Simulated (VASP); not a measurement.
Input of a VASP 6.6.1 run:

Contents of INCAR:

```
PREC = Accurate ; ENCUT = 520
EDIFF = 1E-7 ; ISMEAR = 0
SIGMA = 0.1 ; LREAL = F
LASPH = T ; NELM = 60
ALGO = Normal ; ISIF = 2
LWAVE = F ; LCHARG = T
LDIPOL = T ; IDIPOL = 3
DIPOL = 0.5 0.5 0.423 ; GGA = PE
LELF = T ; LVHAR = T
LVACPOTAV = T ; NBANDS = 27
```

File KPOINTS:

```
regular mesh
0
Gamma
  9 9 1
```

POSCAR

```
Al9N
1.0
    2.8535431553      0.0000000000      0.0000000000
   -1.4267715776      2.4712408633      0.0000000000
    0.0000000000      0.0000000000     34.2605581613
Al N
9 1
Direct
    0.3333333333      0.6666666667      0.1167523302
    0.0000000000      0.0000000000      0.1852090271
    0.6666666667      0.3333333333      0.2536657239
    0.0000000000      0.0000000000      0.3221224208
    0.3333333333      0.6666666667      0.3899858396
    0.0000000000      0.0000000000      0.4578168550
    0.6666666667      0.3333333333      0.5268325041
    0.0000000000      0.0000000000      0.5950901740
    0.3333333333      0.6666666667      0.6643370506
    0.3333333333      0.6666666667      0.7179333698
```

Potentials or basis: VASP PAW PBE potentials, release 64 (Al, N).

Command:

```bash
$ cat potpaw_PBE.64/Al/POTCAR potpaw_PBE.64/N/POTCAR > POTCAR
$ mpirun -np 1 vasp_std > vasp.out
```

Estimate the band gap on the k mesh.

zero (bands 16 and 17 overlap by 2.39 eV).

Estimate the largest force.

0.356 eV/Å.

Forces on the atoms (eV/Å):
```
Al   0.000  0.000 -0.061
Al   0.000  0.000  0.035
Al   0.000  0.000  0.001
Al   0.000  0.000 -0.047
Al   0.000  0.000  0.067
Al   0.000  0.000  0.145
Al   0.000  0.000 -0.242
Al   0.000  0.000  0.356
Al   0.000  0.000 -0.277
N    0.000  0.000  0.024
```

The PBE single point behind this (10 atoms in its input) took 10 min of wall time on one MPI rank of Intel Xeon Platinum 8375C (Ice Lake). The host was shared, so the time is rough.
